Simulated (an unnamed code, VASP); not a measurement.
**LiP4Au2 in VASP and in the unnamed code**

Contents of POSCAR:

```
LiP4Au2
1.0
   -3.0492050000      4.1486700000      0.0000000000
    3.0492050000      0.0000000000     10.2203170000
    3.0492050000      4.1486700000      0.0000000000
Au Li P
4 2 8
Direct
    0.2881400000      0.5762800000      0.9618600000
    0.9618600000      0.9237200000      0.2881400000
    0.7118600000      0.4237200000      0.0381400000
    0.0381400000      0.0762800000      0.7118600000
    0.1250000000      0.2500000000      0.1250000000
    0.8750000000      0.7500000000      0.8750000000
    0.1193200000      0.5944600000      0.3990600000
    0.4751400000      0.5944600000      0.5064800000
    0.5064800000      0.9055400000      0.4751400000
    0.3990600000      0.9055400000      0.1193200000
    0.8806800000      0.4055400000      0.6009400000
    0.5248600000      0.4055400000      0.4935200000
    0.4935200000      0.0944600000      0.5248600000
    0.6009400000      0.0944600000      0.8806800000
```

Contents of INCAR.step1:

```
SYSTEM = LiP4Au2
PREC = Accurate
ENCUT = 830
ISMEAR = -1
SIGMA = 0.1
LREAL = .False.
LASPH = .True.
NELM = 120
NBANDS = 58
GGA = PE
ALGO = Normal
EDIFF = 1E-5
LWAVE = .True.
LCHARG = .False.
GGA_COMPAT = .False.
KPAR = 4
```

INCAR.step2

```
SYSTEM = LiP4Au2
PREC = Accurate
ENCUT = 830
EDIFF = 1E-6
ISMEAR = -1
SIGMA = 0.1
LREAL = .False.
LASPH = .True.
NELM = 120
ALGO = Normal
ISIF = 2
LWAVE = .False.
LCHARG = .False.
METAGGA = R2SCAN
LMIXTAU = .True.
NBANDS = 58
ISTART = 1
GGA_COMPAT = .False.
KPAR = 4
```

The input KPOINTS:

```
Automatic mesh
0
Gamma
  6 6 6
  0 0 0
```

Input for the unnamed code:

```yaml
crystal:
  lattice:
    - [-3.049205, 4.14867, 0.0]
    - [3.049205, 0.0, 10.220317]
    - [3.049205, 4.14867, 0.0]
  atoms:
    - { symbol: Au, position: [0.28814, 0.57628, 0.96186] }
    - { symbol: Au, position: [0.96186, 0.92372, 0.28814] }
    - { symbol: Au, position: [0.71186, 0.42372, 0.03814] }
    - { symbol: Au, position: [0.03814, 0.07628, 0.71186] }
    - { symbol: Li, position: [0.125, 0.25, 0.125] }
    - { symbol: Li, position: [0.875, 0.75, 0.875] }
    - { symbol: P, position: [0.11932, 0.59446, 0.39906] }
    - { symbol: P, position: [0.47514, 0.59446, 0.50648] }
    - { symbol: P, position: [0.50648, 0.90554, 0.47514] }
    - { symbol: P, position: [0.39906, 0.90554, 0.11932] }
    - { symbol: P, position: [0.88068, 0.40554, 0.60094] }
    - { symbol: P, position: [0.52486, 0.40554, 0.49352] }
    - { symbol: P, position: [0.49352, 0.09446, 0.52486] }
    - { symbol: P, position: [0.60094, 0.09446, 0.88068] }
  symmetry: { tolerance: 0.0003 }
kpoints:
  mp_grid: { grid: [6, 6, 6], shift: [0, 0, 0] }
  band_path:
    path:
      - [0.0, 0.0, 0.0]
      - [0.5, 0.0, 0.5]
      - [0.5, 0.5, 0.5]
      - [0.0, 0.5, 0.0]
      - [0.0, 0.0, 0.0]
      - [-0.40730307, 0.40730307, 0.40730307]
      - [0.40730307, 0.59269693, 0.59269693]
      - [0.5, 0.5, 0.5]
      - [0.5, 0.0, 0.5]
      - [0.36279748, 0.13720252, 0.63720252]
      - [-0.36279748, 0.86279748, 0.36279748]
    npoints: 6
magnetization:
  spin_polarized: false
scf:
  occupations: { method: fermi_dirac }
  lower_state_search: "off"
  max_iter: 200
hamiltonian:
  pseudopotentials: { kind: paw }
  xc: r2scan
basis:
  ecutwfc: 500
  fft_grid_basis: typed
output:
  forces: true
  stress: true
  eigenvalues: true
  bader: true
  populations: true
  elf: true
  write_potential: true
  volumetric_format: npy
  dos:
    e_range: [-12, 8]
    de: 0.05
    projected: { site_lists: { Au: [Au], Li: [Li], P: [P] } }
checkpoint:
  read: saved_state
```

Alike in both runs: task single point; functional r2SCAN; k mesh 6 × 6 × 6; no spin polarisation.

|  | VASP | unnamed code |
| --- | --- | --- |
| version | VASP 6.6.1 | unnamed code |
| potentials or method | VASP PAW PBE potentials, release 64 (Au, Li_sv, P) | PAW plane waves |
| plane-wave cutoff (eV) | 830 | 500 |
| occupations | fermi-dirac, width 0.1 eV | fermi-dirac |
| valence electrons in the cell | 90 | 122 |

The unnamed code gave:

| Property | Result |
| --- | --- |
| pressure (GPa) | 16.9 |
| traceless stress, the component that is largest in VASP (GPa) | -7.40 |
| rms of the force components (eV/Å) | 0.962 |

Problem. What did VASP give for the same quantities?

Solution. Pressure (GPa): 16.4; traceless stress, the component that is largest in VASP (GPa): -7.44; rms of the force components (eV/Å): 0.919.

VASP's potentials were made for PBE, not for r2SCAN. Atom by atom the forces differ by 0.060 eV/Å (rms over components). VASP's potentials hold 90 valence electrons a cell and the unnamed code's 122, so a difference there can come from the potentials and not from the codes.

Neither program's run includes spin-orbit coupling.
